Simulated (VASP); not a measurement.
# Au in VASP: relaxation of the atoms with PBE

Aim: the relaxation of the atoms of Au with PBE.

Everything below comes from runs of VASP 6.6.1. Logs are shortened: lines on timing, memory, paths and dates and some standing lists are left out, and cuts for length are marked.

## 1. The cell of the first run

The cell holds a slab with vacuum, 5 atoms: a = 2.940 Å, b = 2.940 Å, c = 24.316 Å, α = 90.00°, β = 90.00°, γ = 90.00°.

## 2. Relaxation of the atoms, PBE

The input, INCAR:

```
PREC = Accurate
ENCUT = 520
EDIFF = 1E-6
ISMEAR = -1
SIGMA = 0.05
LREAL = False
LASPH = True
NELM = 100
ALGO = Normal
ISIF = 2
LWAVE = False
LCHARG = False
LDIPOL = True
IDIPOL = 3
DIPOL = 0.5 0.5 0.500
GGA = PE
IBRION = 2
NSW = 32
EDIFFG = -0.01
KPAR = 2
```

The input, KPOINTS:

```
Automatic mesh
0
Gamma
  12 12 1
```

The input, POSCAR:

```
Au
1.0
    2.9400990585      0.0000000000      0.0000000000
    0.0000000000      2.9400990585      0.0000000000
    0.0000000000      0.0000000000     24.3159000000
Au
5
Direct
    0.0000000000      0.0000000000      0.3302774727
    0.5000000000      0.5000000000      0.4144711898
    0.0000000000      0.0000000000      0.5000000007
    0.5000000000      0.5000000000      0.5855288090
    0.0000000000      0.0000000000      0.6697225279
```

Potentials or basis: VASP PAW PBE potentials, release 64 (Au).

Launch:

```console
> cat potpaw_PBE.64/Au/POTCAR > POTCAR
> mpirun -np 2 vasp_std > vasp.out
```

OUTCAR:

```text
PREC = Accurate
   ENCUT = 520
   EDIFF = 1E-6
   ISMEAR = -1
   LREAL = False
   LASPH = True
   NELM = 100
   ISIF = 2
   GGA = PE
   IBRION = 2
   NSW = 32
   EDIFFG = -0.01

 ion  position               nearest neighbor table
   1  0.000  0.000  0.330-   2 2.92   2 2.92   2 2.92   2 2.92
   2  0.500  0.500  0.414-   1 2.92   1 2.92   1 2.92   1 2.92   3 2.94   3 2.94   3 2.94   3 2.94

   3  0.000  0.000  0.500-   4 2.94   4 2.94   4 2.94   4 2.94   2 2.94   2 2.94   2 2.94   2 2.94

   4  0.500  0.500  0.586-   5 2.92   5 2.92   5 2.92   5 2.92   3 2.94   3 2.94   3 2.94   3 2.94

   5  0.000  0.000  0.670-   4 2.92   4 2.92   4 2.92   4 2.92

  LATTYP: Found a simple tetragonal cell.
 ALAT       =     2.9400990585
 C/A-ratio  =     8.2704356269

  Lattice vectors:

 A1 = (   2.9400990585,   0.0000000000,   0.0000000000)
 A2 = (   0.0000000000,   2.9400990585,   0.0000000000)
 A3 = (   0.0000000000,   0.0000000000,  24.3159000000)

Analysis of symmetry for initial positions (statically):
=====================================================================
 Subroutine PRICEL returns:
 Original cell was already a primitive cell.

 Routine SETGRP: Setting up the symmetry group for a
 simple tetragonal supercell.

 Subroutine GETGRP returns: Found 16 space group operations
 (whereof 16 operations were pure point group operations)
 out of a pool of 16 trial point group operations.

The static configuration has the point symmetry D_4h.

Analysis of symmetry for dynamics (positions and initial velocities):
=====================================================================
 Subroutine PRICEL returns:
 Original cell was already a primitive cell.

 Routine SETGRP: Setting up the symmetry group for a
 simple tetragonal supercell.

 Subroutine GETGRP returns: Found 16 space group operations
 (whereof 16 operations were pure point group operations)
 out of a pool of 16 trial point group operations.

The dynamic configuration has the point symmetry D_4h.

 Subroutine INISYM returns: Found 16 space group operations
 (whereof 16 operations are pure point group operations),
 and found     1 'primitive' translations

----------------------------------------------------------------------------------------

                                     Primitive cell

  volume of cell :     210.1911

  direct lattice vectors                    reciprocal lattice vectors
     2.940099058  0.000000000  0.000000000     0.340124594  0.000000000  0.000000000
     0.000000000  2.940099058  0.000000000     0.000000000  0.340124594  0.000000000
     0.000000000  0.000000000 24.315900000     0.000000000  0.000000000  0.041125354

  length of vectors
     2.940099058  2.940099058 24.315900000     0.340124594  0.340124594  0.041125354

  position of ions in fractional coordinates (direct lattice)
     0.000000000  0.000000000  0.330277473
     0.500000000  0.500000000  0.414471190
     0.000000000  0.000000000  0.500000001
     0.500000000  0.500000000  0.585528809
     0.000000000  0.000000000  0.669722528

  ion indices of the primitive-cell ions
   primitive index   ion index
                 1           1
                 2           2
                 3           3
                 4           4
                 5           5

----------------------------------------------------------------------------------------

 KPOINTS: Automatic mesh

Automatic generation of k-mesh.
 Grid dimensions read from file:
 generate k-points for:   12   12    1

 Generating k-lattice:

  Cartesian coordinates                     Fractional coordinates (reciprocal lattice)
     0.028343716  0.000000000  0.000000000     0.083333333  0.000000000  0.000000000
     0.000000000  0.028343716  0.000000000     0.000000000  0.083333333  0.000000000
     0.000000000  0.000000000  0.041125354     0.000000000  0.000000000  1.000000000

  Length of vectors
     0.028343716  0.028343716  0.041125354

  Shift w.r.t. Gamma in fractional coordinates (k-lattice)
     0.000000000  0.000000000  0.000000000

 Subroutine IBZKPT returns following result:
 ===========================================

 Found     28 irreducible k-points:

 Following reciprocal coordinates:
            Coordinates               Weight
  0.000000  0.000000  0.000000      1.000000
  0.083333  0.000000  0.000000      4.000000
  0.166667  0.000000  0.000000      4.000000
  0.250000  0.000000  0.000000      4.000000
  0.333333  0.000000  0.000000      4.000000
  0.416667  0.000000  0.000000      4.000000
[... 16 lines left out ...]
  0.333333  0.333333  0.000000      4.000000
  0.416667  0.333333  0.000000      8.000000
 [... further k-points ...]
   k-points           NKPTS =     28   k-points in BZ     NKDIM =     28   number of bands    NBANDS=     33
   number of dos      NEDOS =    301   number of ions     NIONS =      5
   total plane-waves  NPLWV = 110592
   dimension x,y,z NGX =    24 NGY =   24 NGZ =  192
   dimension x,y,z NGXF=    48 NGYF=   48 NGZF=  384
   ions per type =               5
   NGX,Y,Z   is equivalent  to a cutoff of  13.57, 13.57, 13.13 a.u.
   NGXF,Y,Z  is equivalent  to a cutoff of  27.14, 27.14, 26.25 a.u.
 SYSTEM =  unknown system
   PREC   = accura    normal or accurate (medium, high low for compatibility)
   ISTART =      0    job   : 0-new  1-cont  2-samecut
   ICHARG =      2    charge: 1-file 2-atom 10-const
   ISPIN  =      1    spin polarized calculation?
   LNONCOLLINEAR =      F non collinear calculations
   LSORBIT =      F    spin-orbit coupling
   LASPH  =      T    aspherical Exc in radial PAW
   ENCUT  =  520.0 eV  38.22 Ry    6.18 a.u.   5.47  5.47 45.21*2*pi/ulx,y,z
   NELM   =    100;   NELMIN=  2; NELMDL= -5     # of ELM steps
   EDIFF  = 0.1E-05   stopping-criterion for ELM
   LREAL  =      F    real-space projection
   EDIFFG = -.1E-01   stopping-criterion for IOM
   NSW    =     32    number of steps for IOM
   IBRION =      2    ionic relax: 0-MD 1-quasi-New 2-CG
   NFREE  =      1    steps in history (QN), initial steepest desc. (CG)
   ISIF   =      2    stress and relaxation
   ISYM   =      2    0-nonsym 1-usesym 2-fastsym
   POTIM  = 0.5000    time-step for ionic-motion
   TEBEG  =    0.0;   TEEND  =   0.0 temperature during run
   PSTRESS=    0.0 pullay stress
   NELECT =      55.0000    total number of electrons
   NUPDOWN=      -1.0000    fix difference up-down
   EMIN   =  10.00;   EMAX   =-10.00  energy-range for DOS
   EFERMI =   0.00;   METHOD = LEGACY
   ISMEAR =    -1;   SIGMA  =   0.05  broadening in eV -4-tet -1-fermi 0-gaus
   EFERMI_NEDOS =   21; number of points for ismear=-14 and -15
   IALGO  =     38    algorithm
   IMIX   =      4    mixing-type and parameters
     AMIX     =   0.40;   BMIX     =  1.00
     AMIX_MAG =   1.60;   BMIX_MAG =  1.00
  volume/ion in A,a.u.               =      42.04       283.69
  Fermi-wavevector in a.u.,A,eV,Ry     =   1.047107  1.978745 14.917871  1.096433
  Thomas-Fermi vector in A             =   2.181973
   LORBIT       =      0    0 simple, 1 ext, 2 COOP (PROOUT), +10 PAW based schemes
   GGA     = PE    functional components
   LHFCALC =     F    Hartree Fock is set to
   AEXX    =    0.0000 exact exchange contribution
   IVDW    =     0    specifies the selected vdW correction
   LEPSILON=     F    determine dielectric tensor
   LRPA    =     F    only Hartree local field effects (RPA)
 conjugate gradient relaxation of ions
 non-spin polarized calculation
  energy-cutoff  :      520.00
  volume of cell :      210.19
 maximum number of plane-waves:      5723
 NGX is ok and might be reduce to    24

 number of electron      54.9999992 magnetization

 dipolmoment           0.000000      0.000000     -0.000000 electrons x Angstroem

 Free energy of the ion-electron system (eV)
  ---------------------------------------------------
  ext. energy  EPLUGINS =         0.00000000
  ---------------------------------------------------
  free energy    TOTEN  =       -15.17150359 eV

  energy without entropy =      -15.16093118  energy(sigma->0) =      -15.16621739

 E-fermi :   0.7505     XC(G=0):  -5.9782

 val. band max:        0.6492160589   @ k =   0.5000   0.0833   0.0000
 cond. band min:       0.8034031528   @ k =   0.3333   0.2500   0.0000
 fundamental gap:      0.1541870939
 Fermi energy:         0.7504577850

 k-point     1 :       0.0000    0.0000    0.0000
  band No.  band energies     occupation
      1      -8.1625      2.00000
      2      -7.1100      2.00000
      3      -5.8728      2.00000
      4      -5.4637      2.00000
      5      -5.3902      2.00000
      6      -5.2540      2.00000
[... 25 lines left out ...]
     32       5.5321      0.00000
     33       5.9234      0.00000

 k-point     2 :       0.0833    0.0000    0.0000
  band No.  band energies     occupation
      1      -8.0140      2.00000
      2      -6.9790      2.00000
      3      -5.7669      2.00000
      4      -5.3691      2.00000
      5      -5.3014      2.00000
      6      -5.1549      2.00000
[... 25 lines left out ...]
     32       5.6366      0.00000
     33       6.0523      0.00000
[... 754 lines left out ...]
     32       6.8375      0.00000
     33       7.5243      0.00000

 k-point    24 :       0.4167    0.3333    0.0000
  band No.  band energies     occupation
      1      -5.3419      2.00000
      2      -5.1809      2.00000
      3      -5.0911      2.00000
      4      -5.0645      2.00000
      5      -4.6823      2.00000
      6      -4.6639      2.00000
[... 25 lines left out ...]
     32       5.7463      0.00000
     33       6.3796      0.00000

 [... further k-points ...]

------------------------ aborting loop because EDIFF is reached ----------------------------------------

 vacuum level on the upper side and lower side of the slab       (xc-potential included)        -0.010        -0.010

  FORCE on cell =-STRESS in cart. coord.  units (eV):
  Direction    XX          YY          ZZ          XY          YZ          ZX
  --------------------------------------------------------------------------------------
  -------------------------------------------------------------------------------------
  Total       -2.3159401     -2.3159401     -0.1424292      0.0000000      0.0000000      0.0000000
  in kB      -17.6532074    -17.6532074     -1.0856634      0.0000000      0.0000000      0.0000000
  external PRESSURE =     -12.1306927 kB  Pullay stress =       0.0000000 kB

 VOLUME and BASIS-vectors are now :
 -----------------------------------------------------------------------------
  energy-cutoff  :      520.00
  volume of cell :      210.19
      direct lattice vectors                 reciprocal lattice vectors
     2.940099058  0.000000000  0.000000000     0.340124594  0.000000000  0.000000000
     0.000000000  2.940099058  0.000000000     0.000000000  0.340124594  0.000000000
     0.000000000  0.000000000 24.315900000     0.000000000  0.000000000  0.041125354

 POSITION                                       TOTAL-FORCE (eV/Angst)
 -----------------------------------------------------------------------------------
      0.00000      0.00000      8.03099        -0.000000     -0.000000      0.009304
      1.47005      1.47005     10.07824        -0.000000      0.000000      0.000025
      0.00000      0.00000     12.15795        -0.000000     -0.000000      0.000000
      1.47005      1.47005     14.23766         0.000000      0.000000     -0.000025
      0.00000      0.00000     16.28491        -0.000000     -0.000000     -0.009304
 -----------------------------------------------------------------------------------
    total drift:                                0.000000     -0.000000     -0.000002

  FREE ENERGIE OF THE ION-ELECTRON SYSTEM (eV)
  ---------------------------------------------------
  free  energy   TOTEN  =       -15.1715035935 eV

  energy  without entropy=      -15.1609311850  energy(sigma->0) =      -15.16621739

 reached required accuracy - stopping structural energy minimisation

 vacuum level on the upper side and lower side of the slab         5.797         5.797
```

Wall time 2.1 min (2 MPI ranks of Intel Xeon Platinum 8259CL at 2.50GHz (Skylake/Cascade Lake), shared host); peak memory 0.39 GiB.

Results:

```
Free energy                  : -15.1715 eV
Largest force after relaxing : 0.009 eV/Å
Band gap on the k mesh       : zero (an odd number of electrons rules out a gap without spin polarisation)
```

Forces in eV/Å, atoms in the order of the input:
```
Au   0.000  0.000  0.009
Au   0.000  0.000  0.000
Au   0.000  0.000  0.000
Au   0.000  0.000  0.000
Au   0.000  0.000 -0.009
```

Final structure:
```xyz
5
Lattice="2.9401 0.0000 0.0000 0.0000 2.9401 0.0000 0.0000 0.0000 24.3159" Properties=species:S:1:pos:R:3 pbc="T T T"
Au    0.0000    0.0000    8.0310
Au    1.4701    1.4701   10.0782
Au    0.0000    0.0000   12.1579
Au    1.4701    1.4701   14.2377
Au    0.0000    0.0000   16.2849
```

Caveat: the relaxation stopped at its first step, so nothing moved; spin-orbit coupling is left out, which moves the levels of the heavy elements.

The gap in the log of VASP goes by the Fermi energy; the results here count the filled bands.